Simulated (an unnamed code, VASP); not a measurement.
# AlNi in VASP and in the unnamed code

INCAR

```
  PREC = Accurate
  ENCUT = 520
  EDIFF = 1E-6
  ISMEAR = 0
  SIGMA = 0.15
  LREAL = False
  LASPH = True
  NELM = 60
  ALGO = Fast
  ISIF = 2
  LWAVE = False
  LCHARG = False
  GGA = PE
  NBANDS = 14
```

File KPOINTS:

```
Automatic mesh
0
Gamma
  16 16 16
```

POSCAR

```
AlNi
1.0
    2.1447433238     -2.1447078321      0.0000000000
    2.1447433238      2.1447078321      0.0000000000
    0.0000000000      0.0000000000      2.6684000000
Al Ni
1 1
Direct
    0.0000000000      0.0000000000      0.0000000000
    0.5000000000      0.5000000000      0.5000000000
```

Input for the unnamed code:

```yaml
crystal:
  lattice:
    - [2.1447433238, -2.1447078321, 0.0]
    - [2.1447433238, 2.1447078321, 0.0]
    - [0.0, 0.0, 2.6684]
  atoms:
    - { symbol: Al, position: [0.0, 0.0, 0.0] }
    - { symbol: Ni, position: [0.5, 0.5, 0.5] }
basis:
  ecutwfc: 520.0
kpoints:
  mp_grid: { grid: [16, 16, 16] }
hamiltonian:
  xc: pbe
  pseudopotentials: { kind: paw, paw: { folder: soft_1 } }
scf:
  occupations: { method: gaussian, width: 0.15 }
output:
  forces: true
  stress: true
  eigenvalues: true
```

Alike in both runs: task single point; functional PBE; k mesh 16 × 16 × 16; occupations gaussian, width 0.15 eV; no spin polarisation.

```csv
,VASP,unnamed code
version,VASP 6.6.1,unnamed code
potentials or method,"VASP PAW PBE potentials, release 64 (Al, Ni)","scalar-relativistic, plane waves, PAW"
plane-wave cutoff (eV),520,520
valence electrons in the cell,13,21
```

```csv
,VASP,unnamed code,unnamed code less VASP
gap on the k mesh at the Fermi level (eV),none,none,-
pressure (GPa),-1.2,-1.0,+0.18
"traceless stress, the component that is largest in VASP (GPa)",9.05,8.90,-0.145
```

A gap of «none» marks a metal or a gap that the smearing closes. VASP's potentials hold 13 valence electrons a cell and the unnamed code's 21, so a difference there can come from the potentials and not from the codes. The unnamed code's warnings: near symmetry operations not taken.

How long it took:

|  | VASP | unnamed code |
| --- | --- | --- |
| wall time | not given | 18 s |
| run on | 1 core | 2 threads |
| processor | Intel Xeon 6975P-C (Granite Rapids) | Arm Neoverse N1 |
| launch command | `mpirun -np 1 vasp_std > vasp.out` | `dft run input.yaml --threads 2 --pin off --max-ram 4096MiB --backend cpu --events-out ev --progress --plain --runs-dir out` |

Each run was timed once on a shared host, so it is rough. A run may also have computed things that aren't shown. The unnamed code was a development build. These times show the scale of the cost.
